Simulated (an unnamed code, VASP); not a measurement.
Two plane-wave programs on Ag2O

```xyz
6
Lattice="4.7180 0.0000 0.0000 0.0000 4.7180 0.0000 0.0000 0.0000 4.7180" Properties=species:S:1:pos:R:3 pbc="T T T"
Ag    1.1795    1.1795    1.1795
Ag    1.1795    3.5385    3.5385
Ag    3.5385    3.5385    1.1795
Ag    3.5385    1.1795    3.5385
O     0.0000    0.0000    0.0000
O     2.3590    2.3590    2.3590
```

Alike in both runs: task relaxation of cell and atoms; functional r2SCAN; k mesh 7 × 7 × 7; occupations fermi-dirac, width 0.1 eV; no spin polarisation.

|  | VASP | unnamed code |
| --- | --- | --- |
| version | VASP 6.6.1 | unnamed code |
| potentials or method | VASP PAW PBE potentials, release 64 (Ag, O) | PAW plane waves |
| plane-wave cutoff (eV) | 660 | 500 |
| valence electrons in the cell | 56 | 88 |

VASP gave:

| Item | Value |
| --- | --- |
| relaxed volume (Å³/atom) | 17.90 |
| relaxed length of the cell vector where the two differ most in proportion (Å) | 4.753 |

Which values does the unnamed code return?

Relaxed volume (Å³/atom): 17.94; relaxed length of the cell vector where the two differ most in proportion (Å): 4.757.

VASP's potentials were made for PBE, not for r2SCAN. VASP's potentials hold 56 valence electrons a cell and the unnamed code's 88, so a difference there can come from the potentials and not from the codes.

Time and hardware:

|  | VASP | unnamed code |
| --- | --- | --- |
| wall time | not given | 19 s |
| run on | 1 core | 2 threads |
| processor | virtual AMD Turin | Intel Xeon 6975P-C (Granite Rapids) |
| launch command | `mpirun -np 1 vasp_std > vasp.out` | `dft run input.yaml --threads 2 --pin off --max-ram 5632MiB --backend cpu --events-out ev --progress --plain --runs-dir out` |

Each time is that of a single run on a host shared with other jobs, which can slow it. The unnamed code's time covers its whole relaxation, of 4 steps. The unnamed code was a development build.
